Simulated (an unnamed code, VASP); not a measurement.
# Two plane-wave programs on Ca

```
CELL_PARAMETERS angstrom
3.85366 0.00000 0.00000
0.00000 6.34019 0.00000
0.00000 0.00000 27.23700
ATOMIC_POSITIONS crystal
Ca 0.00000 0.25000 0.28191
Ca 0.00000 0.75000 0.35686
Ca 0.50000 0.25000 0.39925
Ca 0.50000 0.75000 0.47898
Ca 0.00000 0.25000 0.52102
Ca 0.00000 0.75000 0.60076
Ca 0.50000 0.25000 0.64314
Ca 0.50000 0.75000 0.71809
```

Alike in both runs: functional PBEsol; k mesh 9 × 6 × 1; occupations gaussian, width 0.1 eV; no spin polarisation.

The unnamed code relaxed the structure, and its values are those at the end. VASP's run is a single point on that final structure, the one shown.

|  | VASP | unnamed code |
| --- | --- | --- |
| version | VASP 6.6.1 | unnamed code |
| potentials or method | VASP PAW PBE potentials, release 64 (Ca_sv) | scalar-relativistic, plane waves, PAW |
| plane-wave cutoff (eV) | 520 | 420 |
| valence electrons in the cell | 80 | 80 |

```tsv
	VASP	unnamed code	unnamed code less VASP
gap on the k mesh at the Fermi level (eV)	none	none	-
work function, face that differs most (eV)	2.61	2.61	+0.004
```

VASP's potentials were made for PBE, not for PBEsol. A gap of «none» marks a metal or a gap that the smearing closes. The functional is the same, so the differences come from potentials, cutoffs and numerics. The unnamed code's warnings: vacuum density over bound.
